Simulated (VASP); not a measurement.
Write the native input for VASP 6.6.1 that does the following.

| Item | Value |
| --- | --- |
| Task | single point |
| Functional | PBE |
| Potentials or basis | VASP PAW PBE potentials, release 64 (W_sv, S) |
| Cutoff | 520 eV |
| k mesh | 10 × 10 × 1 |
| Occupations | gaussian, width 0.014 eV |
| Spin | no spin polarisation |
| Dipole correction | no |
| Further INCAR settings | ALGO = Normal; EDIFF = 1e-06; NBANDS = 64 |

The structure of WS2 lies in POSCAR:

```
WS2
1.0
    3.1831225544      0.0000000000      0.0000000000
   -1.5915612772      2.7566649955      0.0000000000
    0.0000000000      0.0000000000     35.1805582101
W S
4 8
Direct
    0.3333333333      0.6666666667      0.5923166100
    0.3333333333      0.6666666667      0.2234000000
    0.6666666667      0.3333333333      0.7766000000
    0.6666666667      0.3333333333      0.4076833900
    0.3333333333      0.6666666667      0.8211496400
    0.3333333333      0.6666666667      0.4520236900
    0.6666666667      0.3333333333      0.6366210700
    0.6666666667      0.3333333333      0.2677418400
    0.3333333333      0.6666666667      0.7322581600
    0.3333333333      0.6666666667      0.3633789300
    0.6666666667      0.3333333333      0.5479763100
    0.6666666667      0.3333333333      0.1788503600
```

These files were run (other wordings do the same):

INCAR

```
  ALGO = Normal
  EDIFF = 1E-6
  ENCUT = 520
  GGA = PE
  ISIF = 2
  ISMEAR = 0
  LASPH = T
  LCHARG = F
  LREAL = F
  LWAVE = F
  NBANDS = 64
  NELM = 60
  PREC = Accurate
  SIGMA = 0.014
```

KPOINTS

```
k-points
0
Gamma
  10 10 1
```

Potentials or basis: VASP PAW PBE potentials, release 64 (W_sv, S).

The run is started by

```console
$ cat potpaw_PBE.64/W_sv/POTCAR potpaw_PBE.64/S/POTCAR > POTCAR
$ mpirun -np 1 vasp_std > vasp.out
```

Results of the run:

```json
{"Largest force": "0.235 eV/Å", "Band gap on the k mesh": "1.44 eV (least direct gap 2.11 eV)"}
```

Caveat: there is no dipole correction, which matters where the two faces differ; spin-orbit coupling is left out, which moves the levels of the heavy elements.

It took 6.6 min on 1 thread of Intel(R) Xeon(R) Platinum 8375C CPU @ 2.90GHz (Ice Lake), on a shared host, peak memory 0.5 GiB.
